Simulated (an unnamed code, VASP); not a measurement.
# Two plane-wave programs on BaZrO3

INCAR

```
ALGO = Normal ; EDIFF = 1E-6
ENCUT = 1340 ; GGA = PS
GGA_COMPAT = False ; ISIF = 2
ISMEAR = 0 ; LASPH = True
LCHARG = False ; LREAL = False
LWAVE = False ; NBANDS = 28
NELM = 120 ; PREC = Accurate
SIGMA = 0.02
```

KPOINTS

```
k-points
0
Gamma
  6 6 6
```

Contents of POSCAR:

```
BaZrO3
1.0
    4.1806569797      0.0000000000      0.0000000000
    0.0000000000      4.1806569797      0.0000000000
    0.0000000000      0.0000000000      4.1806569797
Ba Zr O
1 1 3
Direct
    0.0000000000      0.0000000000      0.0000000000
    0.5000000000      0.5000000000      0.5000000000
    0.5000000000      0.0000000000      0.5000000000
    0.5000000000      0.5000000000      0.0000000000
    0.0000000000      0.5000000000      0.5000000000
```

Input for the unnamed code:

```yaml
crystal:
  lattice:
    - [4.1806569797, 0.0, 0.0]
    - [0.0, 4.1806569797, 0.0]
    - [0.0, 0.0, 4.1806569797]
  atoms:
    - { symbol: Ba, position: [0.0, 0.0, 0.0] }
    - { symbol: Zr, position: [0.5, 0.5, 0.5] }
    - { symbol: O, position: [0.5, 0.0, 0.5] }
    - { symbol: O, position: [0.5, 0.5, 0.0] }
    - { symbol: O, position: [0.0, 0.5, 0.5] }
basis:
  ecutwfc: 420
kpoints:
  mp_grid: { grid: [6, 6, 6] }
  band_path: { path: [VBM, CBM], npoints: 2 }
hamiltonian:
  xc: pbesol
scf:
  occupations: { method: gaussian, width: 0.02 }
output:
  forces: true
  stress: true
  eigenvalues: true
checkpoint:
  read: start.run
  write: ck
  compress: false
  write_wavefunctions: false
  write_every: 100000
```

Alike in both runs: task single point; functional PBEsol; k mesh 6 × 6 × 6; occupations gaussian, width 0.02 eV; no spin polarisation.

|  | VASP | unnamed code |
| --- | --- | --- |
| version | VASP 6.6.1 | unnamed code |
| potentials or method | VASP PAW PBE potentials, release 64 (Ba_sv, Zr_sv, O_h) | scalar-relativistic, plane waves, PAW |
| plane-wave cutoff (eV) | 1340 | 420 |
| valence electrons in the cell | 40 | 40 |

```csv
,VASP,unnamed code,unnamed code less VASP
gap on the k mesh at the Fermi level (eV),3.13,3.17,+0.047
least direct gap on the mesh (eV),3.34,3.36,+0.021
pressure (GPa),1.0,0.0,-1.05
```

VASP's potentials were made for PBE, not for PBEsol.

Spin-orbit coupling is off throughout.

Time and hardware:

|  | unnamed code | VASP |
| --- | --- | --- |
| wall time | 7.5 s | not given |
| run on | 1 thread | 1 core |
| processor | AMD EPYC 7R43 (Zen 3) | Intel Xeon Platinum 8488C (Sapphire Rapids) |
| launch command | `dft run input.yaml --threads 1 --pin off --max-ram 2560MiB --backend cpu --events-out ev --progress --plain --runs-dir out` | `mpirun -np 1 vasp_std > vasp.out` |

Each time is that of a single run on a host shared with other jobs, which can slow it. A time includes anything else that the run computed. The unnamed code was a development build.
